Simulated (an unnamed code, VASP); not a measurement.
## Two plane-wave programs on TeOs

Contents of INCAR:

```
SYSTEM = TeOs
ALGO = Normal
EDIFF = 1E-6
EDIFFG = -0.04
ENCUT = 600
GGA = PE
IBRION = 2
ISIF = 3
ISMEAR = 0
LASPH = .TRUE.
LCHARG = .FALSE.
LREAL = .FALSE.
LWAVE = .FALSE.
NELM = 80
NSW = 90
PREC = Accurate
SIGMA = 0.1
```

KPOINTS

```
k-points
0
G
  4 4 4
  0 0 0
```

Contents of POSCAR:

```
TeOs
1.0
    0.0000000000      3.6759485008      3.6759485008
    3.6759485008      0.0000000000      3.6759485008
    3.6759485008      3.6759485008      0.0000000000
Te Os
2 2
Direct
    0.5000000000      0.5000000000      0.5000000000
    0.7500000000      0.7500000000      0.7500000000
    0.0000000000      0.0000000000      0.0000000000
    0.2500000000      0.2500000000      0.2500000000
```

Input for the unnamed code:

```yaml
crystal:
  lattice:
    - [0.0, 3.6759485008, 3.6759485008]
    - [3.6759485008, 0.0, 3.6759485008]
    - [3.6759485008, 3.6759485008, 0.0]
  atoms:
    - { symbol: Te, position: [0.5, 0.5, 0.5] }
    - { symbol: Te, position: [0.75, 0.75, 0.75] }
    - { symbol: Os, position: [0.0, 0.0, 0.0] }
    - { symbol: Os, position: [0.25, 0.25, 0.25] }
basis:
  ecutwfc: 420
kpoints:
  mp_grid: { grid: [4, 4, 4] }
hamiltonian:
  xc: pbe
scf:
  occupations: { method: gaussian, width: 0.1 }
  lower_state_search: "off"
output:
  forces: true
  stress: true
  eigenvalues: true
relax:
  adjacent_minimum: "off"
  f_tol: 0.04
  max_steps: 70
  cell: { stress_tol: 0.4 }
```

Alike in both runs: task relaxation of cell and atoms; functional PBE; k mesh 4 × 4 × 4; occupations gaussian, width 0.1 eV; no spin polarisation.

|  | VASP | unnamed code |
| --- | --- | --- |
| version | VASP 6.6.1 | unnamed code |
| potentials or method | VASP PAW PBE potentials, release 64 (Te, Os), cutoff 600 eV | scalar-relativistic, plane waves, PAW |
| valence electrons in the cell | 28 | 64 |

|  | VASP | unnamed code | unnamed code less VASP |
| --- | --- | --- | --- |
| gap on the k mesh at the Fermi level, each at its own relaxed structure (eV) | none | none | - |
| relaxed volume (Å³/atom) | 19.26 | 19.29 | +0.030 |
| relaxed cell length with the largest relative difference (Å) | 4.776 | 4.779 | +0.0025 |

A gap of «none» marks a metal or a gap that the smearing closes. VASP's potentials hold 28 valence electrons a cell and the unnamed code's 64, so a difference there can come from the potentials and not from the codes.

The k mesh is coarse, so the values compare programs but aren't converged. Spin-orbit coupling is off throughout. Noted on VASP's run: the volume moved by over 15 %.

Cost of the runs:

|  | unnamed code | VASP |
| --- | --- | --- |
| wall time | 11 s | not given |
| run on | 1 thread | 1 core |
| processor | Intel Xeon Platinum 8488C (Sapphire Rapids) | AMD EPYC 7R13 (Zen 3) |
| launch command | `dft run input.yaml --threads 1 --pin off --max-ram 2560MiB --backend cpu --events-out ev --progress --plain --runs-dir out` | `mpirun -np 1 vasp_std > vasp.out` |

Each run was timed once on a host shared with other jobs, which can slow it. The unnamed code's time covers its whole relaxation, of 6 steps. The unnamed code was a development build.
